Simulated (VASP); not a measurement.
A run of VASP 6.6.1:

INCAR

```
PREC     = Accurate       # precision mode
ENCUT    = 600            # plane-wave cutoff, eV
EDIFF    = 1E-7           # SCF threshold, eV
ISMEAR   = -1             # smearing method
SIGMA    = 0.1            # smearing width, eV
LREAL    = F              # projectors in reciprocal space
LASPH    = T              # aspherical terms in the spheres
NELM     = 120            # most SCF steps
ALGO     = Normal         # electronic algorithm
ISIF     = 3              # what is computed and relaxed
LWAVE    = F              # write WAVECAR
LCHARG   = F              # write CHGCAR
IBRION   = 2              # ionic algorithm
NSW      = 80             # ionic steps
EDIFFG   = -0.01          # ionic threshold
GGA_COMPAT= F            
NELMIN   = 4
```

The input KPOINTS:

```
regular mesh
0
Gamma
  7 7 7
```

File POSCAR:

```
C
1.0
    3.7546000832      0.0000000000      0.0000000000
    0.0000000000      3.7546000832      0.0000000000
    0.0000000000      0.0000000000      3.7546000832
C
8
Direct
    0.0000000000      0.0000000000      0.0000000000
    0.5000000000      0.5000000000      0.5000000000
    0.2500000000      0.0000000000      0.5000000000
    0.7500000000      0.0000000000      0.5000000000
    0.5000000000      0.2500000000      0.0000000000
    0.5000000000      0.7500000000      0.0000000000
    0.0000000000      0.5000000000      0.2500000000
    0.0000000000      0.5000000000      0.7500000000
```

Potentials or basis: VASP PAW LDA potentials, release 64 (C).

The run is started by

```sh
$ cat potpaw_LDA.64/C/POTCAR > POTCAR
$ mpirun -np 1 vasp_std > vasp.out
```

Hardware: 1 thread of Intel Xeon 8481C (shared host).

Question: How long does it take, and how much memory?

Answer: It took 44 s on 1 thread of Intel Xeon 8481C, on a shared host, peak memory 0.15 GiB. Counts: scf iterations 24, k points 20, ion steps 3.
